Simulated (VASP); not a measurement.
# TiO2 (C2/c) in VASP: a series of runs, part 2 of 2

VASP 6.6.1. Earlier steps stand in the parts before.

### 5 Single point, PBEsol

This run uses another cell than the first one, of 11.71 Å³/atom.

INCAR

```
PREC     = Accurate       # precision mode
ENCUT    = 600            # plane-wave cutoff, eV
EDIFF    = 1E-6           # SCF threshold, eV
ISMEAR   = 0              # smearing method
SIGMA    = 0.01           # smearing width, eV
LREAL    = False          # projectors in reciprocal space
LASPH    = True           # aspherical terms in the spheres
NELM     = 120            # most SCF steps
ALGO     = Normal         # electronic algorithm
ISIF     = 2              # what is computed and relaxed
LWAVE    = False          # write WAVECAR
LCHARG   = False          # write CHGCAR
GGA      = PS             # functional
NBANDS   = 33             # bands
GGA_COMPAT= False
```

KPOINTS

```
regular mesh
0
Gamma
  4 4 4
```

POSCAR

```
TiO2
1.0
    2.7060340000     -2.7066550000      0.0000000000
    2.7060340000      2.7066550000      0.0000000000
   -2.6335310000      0.0000000000      4.7966370000
Ti O
2 4
Direct
    0.8658900000      0.1341100000      0.7500000000
    0.1341100000      0.8658900000      0.2500000000
    0.0887550000      0.3312210000      0.1671490000
    0.9112450000      0.6687790000      0.8328510000
    0.6687790000      0.9112450000      0.3328510000
    0.3312210000      0.0887550000      0.6671490000
```

Potentials or basis: VASP PAW PBE potentials, release 64 (Ti_sv, O).

Launch:

```
$ cat potpaw_PBE.64/Ti_sv/POTCAR potpaw_PBE.64/O/POTCAR > POTCAR
$ mpirun -np 1 vasp_std > vasp.out
```

OUTCAR:

```text
PREC = Accurate
   ENCUT = 600
   EDIFF = 1E-6
   ISMEAR = 0
   LREAL = False
   LASPH = True
   NELM = 120
   ISIF = 2
   GGA = PS

 ion  position               nearest neighbor table
   1  0.866  0.134  0.750-   4 1.93   6 1.93   6 1.98   4 1.98   3 2.00   5 2.00
   2  0.134  0.866  0.250-   5 1.93   3 1.93   5 1.98   3 1.98   6 2.00   4 2.00
   3  0.089  0.331  0.167-   2 1.93   2 1.98   1 2.00
   4  0.911  0.669  0.833-   1 1.93   1 1.98   2 2.00
   5  0.669  0.911  0.333-   2 1.93   2 1.98   1 2.00
   6  0.331  0.089  0.667-   1 1.93   1 1.98   2 2.00

  LATTYP: Found a base centered monoclinic cell.
 ALAT       =     5.4120680000
 B/A-ratio  =     1.0002294871
 C/A-ratio  =     1.0110809974
 COS(beta)  =    -0.4812705001

  Lattice vectors:

 A1 = (   2.7060340000,  -2.7066550000,   0.0000000000)
 A2 = (   2.7060340000,   2.7066550000,   0.0000000000)
 A3 = (  -2.6335310000,   0.0000000000,   4.7966370000)

Analysis of symmetry for initial positions (statically):
=====================================================================
 Subroutine PRICEL returns:
 Original cell was already a primitive cell.

 Routine SETGRP: Setting up the symmetry group for a
 base centered monoclinic supercell.

 Subroutine GETGRP returns: Found  4 space group operations
 (whereof  2 operations were pure point group operations)
 out of a pool of  4 trial point group operations.

The static configuration has the point symmetry S_2 .
 The point group associated with its full space group is C_2h.

Analysis of symmetry for dynamics (positions and initial velocities):
=====================================================================
 Subroutine PRICEL returns:
 Original cell was already a primitive cell.

 Routine SETGRP: Setting up the symmetry group for a
 base centered monoclinic supercell.

[... 131 lines left out ...]
     AMIX     =   0.40;   BMIX     =  1.00
     AMIX_MAG =   1.60;   BMIX_MAG =  1.00
  volume/ion in A,a.u.               =      11.71        79.03
  Fermi-wavevector in a.u.,A,eV,Ry     =   1.441820  2.724644 28.284385  2.078844
  Thomas-Fermi vector in A             =   2.560409
   LORBIT       =      0    0 simple, 1 ext, 2 COOP (PROOUT), +10 PAW based schemes
   GGA     = PS    functional components
   LHFCALC =     F    Hartree Fock is set to
   AEXX    =    0.0000 exact exchange contribution
   IVDW    =     0    specifies the selected vdW correction
   LEPSILON=     F    determine dielectric tensor
   LRPA    =     F    only Hartree local field effects (RPA)
 non-spin polarized calculation
 Gauss-broadening in eV      SIGMA  =   0.01
  energy-cutoff  :      600.00
  volume of cell :       70.26
 maximum number of plane-waves:      2360
 NGX is ok and might be reduce to    32

 number of electron      48.0000002 magnetization

 Free energy of the ion-electron system (eV)
  ---------------------------------------------------
  ext. energy  EPLUGINS =         0.00000000
  ---------------------------------------------------
  free energy    TOTEN  =       -56.16453423 eV

  energy without entropy =      -56.16453423  energy(sigma->0) =      -56.16453423

 E-fermi :   3.2012     XC(G=0): -10.8607

 val. band max:        2.9863627653   @ k =   0.5000   0.5000   0.0000
 cond. band min:       4.9929095973   @ k =   0.0000   0.0000   0.0000
 fundamental gap:      2.0065468320
 Fermi energy:         3.2012256417

 k-point     1 :       0.0000    0.0000    0.0000
  band No.  band energies     occupation
      1     -53.2549      2.00000
      2     -53.2004      2.00000
      3     -29.7964      2.00000
      4     -29.5772      2.00000
      5     -29.5767      2.00000
      6     -29.5142      2.00000
[... 853 lines left out ...]
     32       9.2991      0.00000
     33      10.2022      0.00000

------------------------ aborting loop because EDIFF is reached ----------------------------------------

  FORCE on cell =-STRESS in cart. coord.  units (eV):
  Direction    XX          YY          ZZ          XY          YZ          ZX
  --------------------------------------------------------------------------------------
  -------------------------------------------------------------------------------------
  Total       -3.1512060     -3.1666707     -3.0019518      0.0000000      0.0000000     -0.1513422
  in kB      -71.8545673    -72.2071968    -68.4512359      0.0000000      0.0000000     -3.4509420
  external PRESSURE =     -70.8376667 kB  Pullay stress =       0.0000000 kB

 VOLUME and BASIS-vectors are now :
 -----------------------------------------------------------------------------
  energy-cutoff  :      600.00
  volume of cell :       70.26
      direct lattice vectors                 reciprocal lattice vectors
     2.706034000 -2.706655000  0.000000000     0.184772253 -0.184729860  0.101446796
     2.706034000  2.706655000  0.000000000     0.184772253  0.184729860  0.101446796
    -2.633531000  0.000000000  4.796637000     0.000000000  0.000000000  0.208479399

 POSITION                                       TOTAL-FORCE (eV/Angst)
 -----------------------------------------------------------------------------------
      0.73089     -1.98068      3.59748        -0.000000     -0.057086      0.000000
      2.04765      1.98068      1.19916        -0.000000      0.057086      0.000000
      0.69628      0.65627      0.80175         0.008779      0.039012     -0.205518
      2.08226     -0.65627      3.99488        -0.008779     -0.039012      0.205518
      3.39903      0.65627      1.59657        -0.008779      0.039012      0.205518
     -0.62049     -0.65627      3.20007         0.008779     -0.039012     -0.205518
 -----------------------------------------------------------------------------------
    total drift:                                0.000000      0.000000      0.000000

  FREE ENERGIE OF THE ION-ELECTRON SYSTEM (eV)
  ---------------------------------------------------
  free  energy   TOTEN  =       -56.1645342283 eV

  energy  without entropy=      -56.1645342283  energy(sigma->0) =      -56.16453423
```

stdout:

```text
POSCAR found type information on POSCAR TiO
 POSCAR found :  2 types and       6 ions
 scaLAPACK will be used
 -----------------------------------------------------------------------------
|                                                                             |
|                                                                             |
|     You enforced a specific xc type in the INCAR file but a different       |
|     I HOPE YOU KNOW WHAT YOU ARE DOING!                                     |
|                                                                             |
 -----------------------------------------------------------------------------

 LDA part: xc-table for (Slater+PW92), standard interpolation
 POSCAR, INCAR and KPOINTS ok, starting setup
 FFT: planning ... GRIDC
 FFT: planning ... GRID_SOFT
 FFT: planning ... GRID
 WAVECAR not read
 entering main loop
```

It took 44 s on 1 thread of Oxide Virtual Turin-like, shared host; peak memory 0.2 GiB.

What came out:

```yaml
Free_energy: -56.1645 eV
Pressure: -7.1 GPa
Largest_force: 0.209 eV/Å
Band_gap_on_the_k_mesh: 2.01 eV (least direct gap 2.33 eV)
```

Forces in eV/Å, atoms in the order of the input:
```
Ti   0.000 -0.057  0.000
Ti   0.000  0.057  0.000
O    0.009  0.039 -0.206
O   -0.009 -0.039  0.206
O   -0.009  0.039  0.206
O    0.009 -0.039 -0.206
```

Stress tensor (GPa, compression positive):
```
-7.19  0.00 -0.35
 0.00 -7.22  0.00
-0.35  0.00 -6.85
```

Caveat: the k points lie up to 0.44 Å⁻¹ apart; the PAW data sets were made with another functional, which shifts forces and pressure a little. A k mesh can miss the band edges.

### 6 The runs side by side

```csv
level,potentials or basis,cell,k mesh,cutoff (eV),smearing,gap on the mesh (eV),pressure (GPa),largest force (eV/Å)
PBE,"VASP PAW PBE potentials, release 64 (Ti_sv, O)","a = 3.799, b = 3.799, c = 5.543 Å, angles 110.0, 110.0, 90.0°, 6 atoms, atomic positions A",8 × 8 × 6,520,fermi-dirac 0.05 eV,2.13,0.7,0.02
revPBE,"VASP PAW PBE potentials, release 64 (Ti_sv, O)","a = 3.817, b = 3.817, c = 5.582 Å, angles 110.0, 110.0, 90.0°, 6 atoms, atomic positions B",8 × 8 × 6,520,fermi-dirac 0.05 eV,2.14,0.6,0.02
LDA,"VASP PAW LDA potentials, release 64 (Ti_sv, O)","a = 3.739, b = 3.739, c = 5.417 Å, angles 110.2, 110.2, 90.0°, 6 atoms, atomic positions C",8 × 8 × 6,600,fermi-dirac 0.05 eV,2.11,1.0,0.03
PBEsol,"VASP PAW PBE potentials, release 64 (Ti_sv, O)","a = 3.827, b = 3.827, c = 5.472 Å, angles 109.9, 109.9, 90.0°, 6 atoms, atomic positions D",4 × 4 × 4,600,gaussian 0.01 eV,2.01,-7.1,0.21
```

Alike in all rows: task single point; no spin polarisation.

Caveats: some runs use coarse meshes; the PAW data sets were made with another functional, which shifts forces and pressure a little (at least some runs).

Absolute energies hang on the potentials; compare differences alone.
